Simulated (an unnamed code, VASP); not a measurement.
**WSe2: VASP beside the unnamed code**

```
CELL_PARAMETERS angstrom
3.31794 0.00000 0.00000
-1.65897 2.87342 0.00000
0.00000 0.00000 16.65814
ATOMIC_POSITIONS crystal
W 0.98116 0.98116 0.00000
Se 0.33333 0.66667 0.09979
Se 0.33333 0.66667 0.90021
```

Change from the starting cell: all W atoms moved +0.062 Å, as atom 1 towards its neighbour atom 1 (W) at 3.318 Å.

Alike in both runs: task single point; functional PBEsol; dispersion D3(BJ); k mesh 12 × 12 × 2; occupations gaussian, width 0.05 eV; no spin polarisation.

|  | VASP | unnamed code |
| --- | --- | --- |
| version | VASP 6.6.1 | unnamed code |
| potentials or method | VASP PAW PBE potentials, release 64 (W_sv, Se) | scalar-relativistic, plane waves, PAW |
| plane-wave cutoff (eV) | 520 | 420 |
| valence electrons in the cell | 26 | 46 |

```tsv
	VASP	unnamed code	unnamed code less VASP
gap on the k mesh at the Fermi level (eV)	1.51	1.52	+0.003
least direct gap on the mesh (eV)	1.51	1.52	+0.003
rms of the force components (eV/Å)	0.469	0.470	+0.0010
```

VASP's potentials were made for PBE, not for PBEsol. Atom by atom the forces differ by 0.027 eV/Å (rms over components). VASP's potentials hold 26 valence electrons a cell and the unnamed code's 46, so a difference there can come from the potentials and not from the codes.

Spin-orbit coupling is off throughout.

Cost of the runs:

|  | VASP | unnamed code |
| --- | --- | --- |
| wall time | not given | 45 s |
| run on | 1 core | 1 thread |
| processor | Intel Xeon 8259CL | Arm Neoverse V1 |
| launch command | `mpirun -np 1 vasp_std > vasp.out` | `dft run input.yaml --threads 1 --pin off --max-ram 2560MiB --backend cpu --events-out ev --progress --plain --runs-dir out` |

Each run was timed once on a shared host, so it is rough. A time includes anything else that the run computed. The unnamed code was a development build.
